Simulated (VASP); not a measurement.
MgH2: single point with PBE

The system is MgH2.

```
Mg H
1.0
     3.44892    0.00000    0.00000
    -1.72446    2.98685    0.00000
     0.00000    0.00000    5.34583
Mg H
1 2
Direct
  0.00000 0.00000 0.00000
  0.33333 0.66667 0.25000
  0.66667 0.33333 0.75000
```

This cell differs from its parent crystal: atoms taken out.

```yaml
Program: VASP 6.6.1
Task: single point
Functional: PBE
Potentials_or_basis: VASP PAW PBE potentials, release 64 (Mg, H)
Cutoff: 520 eV
k_mesh: 6 × 6 × 4
Occupations: gaussian, width 0.1 eV
Spin: no spin polarisation
Dipole_correction: no
Further_INCAR_settings: ALGO = Normal; EDIFF = 1e-07; NBANDS = 9
```

The pressure is -10.3 GPa and the largest force is 1.282 eV/Å. The band gap on the k mesh is 3.02 eV (least direct gap 3.51 eV).

Forces on the atoms (eV/Å):
```
Mg   0.000  0.000  0.000
H    0.000  0.000 -1.282
H    0.000  0.000  1.282
```

Stress tensor (GPa, compression positive):
```
-10.41   0.00   0.00
  0.00 -10.41   0.00
  0.00   0.00 -10.00
```

Levels at points of the mesh, in eV from the valence-band top:
```csv
k point,band 1,band 2,band 3,band 4,band 5,band 6
"(0.00, 0.00, 0.00)",-4.24,-0.69,4.16,10.09,10.33,12.42
"(0.50, 0.00, 0.00)",-1.32,-0.45,3.47,5.32,8.07,8.87
"(0.00, 0.00, 0.50)",-3.87,-1.76,6.54,8.92,11.01,12.04
"(0.50, 0.00, 0.50)",-1.07,-0.49,3.02,4.19,9.01,9.10
```

Run time: 12 s on 1 thread of Intel Xeon 8481C, on a shared host, peak memory 0.18 GiB.

Caveat: the cell differs from its parent crystal (atoms taken out); the cell stands under tension; forces of over 1 eV/Å act on the atoms, so gaps and moduli don't describe the material at rest. A k mesh can miss the band edges.
